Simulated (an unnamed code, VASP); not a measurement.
Two plane-wave programs on Ga

Contents of POSCAR:

```
Ga
1.0
    1.4011994555     -4.0794863395      0.0000000000
    1.4011994555      4.0794863395      0.0000000000
   -0.1189930338      0.0000000000      3.3737493278
Ga
2
Direct
    0.1310000000      0.8690000000      0.7500000000
    0.8690000000      0.1310000000      0.2500000000
```

The input INCAR.step1:

```
PREC = Accurate ; ENCUT = 520
ISMEAR = -1 ; SIGMA = 0.05
LREAL = False ; LASPH = True
NELM = 60 ; NBANDS = 20
GGA = PE ; ALGO = Normal
EDIFF = 1E-4 ; LWAVE = True
LCHARG = False
```

INCAR.step2

```
PREC = Accurate ; ENCUT = 520
EDIFF = 1E-7 ; ISMEAR = -1
SIGMA = 0.05 ; LREAL = False
LASPH = True ; NELM = 60
ALGO = Normal ; ISIF = 2
LWAVE = False ; LCHARG = False
METAGGA = R2SCAN ; LMIXTAU = True
NBANDS = 20 ; ISTART = 1
```

File KPOINTS:

```
regular mesh
0
Gamma
  10 10 8
```

input.yaml

```yaml
crystal:
  lattice:
    - [1.4011994555, -4.0794863395, 0.0]
    - [1.4011994555, 4.0794863395, 0.0]
    - [-0.1189930338, 0.0, 3.3737493278]
  atoms:
    - { symbol: Ga, position: [0.131, 0.869, 0.75] }
    - { symbol: Ga, position: [0.869, 0.131, 0.25] }
hamiltonian:
  xc: r2scan
  pseudopotentials: { kind: paw }
kpoints:
  mp_grid: { grid: [10, 10, 8] }
scf:
  occupations: { method: fermi_dirac, width: 0.05 }
output:
  forces: true
  stress: true
  eigenvalues: true
```

Alike in both runs: task single point; functional r2SCAN; k mesh 10 × 10 × 8; occupations fermi-dirac, width 0.05 eV; no spin polarisation.

|  | VASP | unnamed code |
| --- | --- | --- |
| version | VASP 6.6.1 | unnamed code |
| potentials or method | VASP PAW PBE potentials, release 64 (Ga_d) | unnamed-code PAW |
| plane-wave cutoff (eV) | 520 | 500 |
| valence electrons in the cell | 26 | 26 |

VASP gave:

| Property | Result |
| --- | --- |
| gap on the k mesh at the Fermi level (eV) | none |
| pressure (GPa) | -3.3 |
| traceless stress, the component that is largest in VASP (GPa) | 0.52 |
| rms of the force components (eV/Å) | 0.113 |

**Question.** Which values does the unnamed code return?

**Answer.** gap on the k mesh at the Fermi level (eV): none; pressure (GPa): -3.4; traceless stress, the component that is largest in VASP (GPa): 0.53; rms of the force components (eV/Å): 0.116.

VASP's potentials were made for PBE, not for r2SCAN. Atom by atom the forces differ by 0.003 eV/Å (rms over components). A gap of «none» marks a metal or a gap that the smearing closes.

Time and hardware:

|  | VASP | unnamed code |
| --- | --- | --- |
| wall time | not given | 19 s |
| run on | 1 core | 1 thread |
| processor | Intel Xeon 6975P-C (Granite Rapids) | Intel Xeon at 2.3 GHz |
| launch command | `mpirun -np 1 vasp_std > vasp.out` | `dft run input.yaml --threads 1 --pin off --max-ram 3584MiB --backend cpu --events-out ev --progress --plain --runs-dir out` |

Each run was timed once on a host shared with other jobs, which can slow it. A run may also have computed things that aren't shown. The unnamed code was a development build.
